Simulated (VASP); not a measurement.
Here is a VASP 6.6.1 calculation.

The input INCAR:

```
  ALGO = Normal
  EDIFF = 1E-6
  ENCUT = 500
  GGA = PE
  GGA_COMPAT = False
  ISIF = 2
  ISMEAR = 0
  LASPH = True
  LCHARG = False
  LREAL = False
  LWAVE = False
  NBANDS = 26
  NELM = 120
  PREC = Accurate
  SIGMA = 0.15
```

File KPOINTS:

```
k-points
0
Gamma
  4 4 4
```

Contents of POSCAR:

```
Ga2SiS
1.0
    3.4700382866      0.0000000000      0.0000000000
    0.0000000000      1.9817398696      5.5777234473
    0.0000000000     -1.9817398696      5.5777234473
Ga Si S
2 1 1
Direct
    0.0000000000      0.6674272622      0.6674272622
    0.5000000000      0.3485759088      0.3485759088
    0.0000000000      0.9035957544      0.9035957544
    0.5000000000      0.0804010746      0.0804010746
```

Potentials or basis: VASP PAW PBE potentials, release 64 (Ga_d, Si, S).

Run with:

```sh
$ cat potpaw_PBE.64/Ga_d/POTCAR potpaw_PBE.64/Si/POTCAR potpaw_PBE.64/S/POTCAR > POTCAR
$ mpirun -np 1 vasp_std > vasp.out
```

Q: Predict the pressure.

A: -0.1 GPa.

Q: Predict the band gap on the k mesh.

A: Zero (bands 18 and 19 overlap by 3.41 eV).

Q: Estimate the largest force.

A: 0.043 eV/Å.

Stress tensor (GPa, compression positive):
```
-0.29  0.00  0.00
 0.00  0.01  0.00
 0.00  0.00  0.01
```

Caveat: the k points lie up to 0.45 Å⁻¹ apart, too coarse for converged energies and pressures of a metal.

Timing: the PBE single point behind this (4 atoms in its input) took 49 s on one MPI rank of Intel Xeon 8481C. The host was shared with other jobs.
